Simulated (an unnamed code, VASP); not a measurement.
## La in VASP and in the unnamed code

```
La
1.0
     5.87706    0.00000    0.00000
    -2.93853    5.08968    0.00000
     0.00000    0.00000    3.52094
La
3
Direct
  0.00000 0.00000 0.00000
  0.33333 0.66667 0.50000
  0.66667 0.33333 0.50000
```

Alike in both runs: task single point; functional LDA; k mesh 7 × 7 × 10; occupations fermi-dirac, width 0.1 eV; no spin polarisation.

```csv
,VASP,unnamed code
version,VASP 6.6.1,unnamed code
potentials or method,"VASP PAW LDA potentials, release 64 (La)","plane waves (420 eV) with PAW, scalar-relativistic"
plane-wave cutoff (eV),520,420
valence electrons in the cell,33,33
```

```csv
,VASP,unnamed code,unnamed code less VASP
pressure (GPa),-2.2,-2.1,+0.07
"traceless stress, the component that is largest in VASP (GPa)",0.56,0.57,+0.010
```

The unnamed code warns that its potentials were made for another functional, while VASP's fit it. LDA's correlation is that of Perdew and Zunger in VASP and of Perdew and Wang (1992) in the unnamed code.

Neither program's run includes spin-orbit coupling.
